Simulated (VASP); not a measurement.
Wanted: the native input for a VASP 6.6.1 run.

| Quantity | Value |
| --- | --- |
| Task | single point |
| Functional | PBEsol |
| Potentials or basis | VASP PAW PBE potentials, release 64 (Cu, O) |
| Cutoff | 520 eV |
| k mesh | 16 × 16 × 8 |
| Occupations | fermi-dirac, width 0.05 eV |
| Spin | no spin polarisation |
| Dipole correction | no |
| Further INCAR settings | ALGO = Normal; EDIFF = 1e-06; NBANDS = 25 |

The structure of CuO lies in POSCAR:

```
CuO
1.0
    2.3446500000     -1.7134000000      0.0000000000
    2.3446500000      1.7134000000      0.0000000000
   -0.8605500000      0.0000000000      5.0594400000
Cu O
2 2
Direct
    0.0032000000      0.4968000000      0.0000000000
    0.4968000000      0.0032000000      0.5000000000
    0.5714000000      0.4056000000      0.2537000000
    0.4056000000      0.5714000000      0.7537000000
```

The input as run:

INCAR

```
SYSTEM = CuO
PREC     = Accurate       ! precision mode
ENCUT    = 520            ! plane-wave cutoff, eV
EDIFF    = 1E-6           ! SCF threshold, eV
ISMEAR   = -1             ! smearing method
SIGMA    = 0.05           ! smearing width, eV
LREAL    = .FALSE.        ! projectors in reciprocal space
LASPH    = .TRUE.         ! aspherical terms in the spheres
NELM     = 80             ! most SCF steps
ALGO     = Normal         ! electronic algorithm
ISIF     = 2              ! what is computed and relaxed
LWAVE    = .FALSE.        ! write WAVECAR
LCHARG   = .FALSE.        ! write CHGCAR
GGA      = PS             ! functional
NBANDS   = 25             ! bands
```

KPOINTS

```
regular mesh
0
G
  16 16 8
  0 0 0
```

Potentials or basis: VASP PAW PBE potentials, release 64 (Cu, O).

The run is started by

```sh
$ cat potpaw_PBE.64/Cu/POTCAR potpaw_PBE.64/O/POTCAR > POTCAR
$ mpirun -np 1 vasp_std > vasp.out
```

It gave:

* Pressure: -2.0 GPa
* Largest force: 0.757 eV/Å
* Band gap on the k mesh: zero (bands 17 and 18 overlap by 0.73 eV)

Caveat: the PAW data sets were made with another functional, which shifts forces and pressure a little; semilocal functionals often make such compounds metallic where correlation or magnetic order opens a gap, which also shifts bond lengths.

Wall time 2.9 min on 1 thread of Intel(R) Xeon(R) 6975P-C (Granite Rapids), on a shared host, peak memory 0.54 GiB.
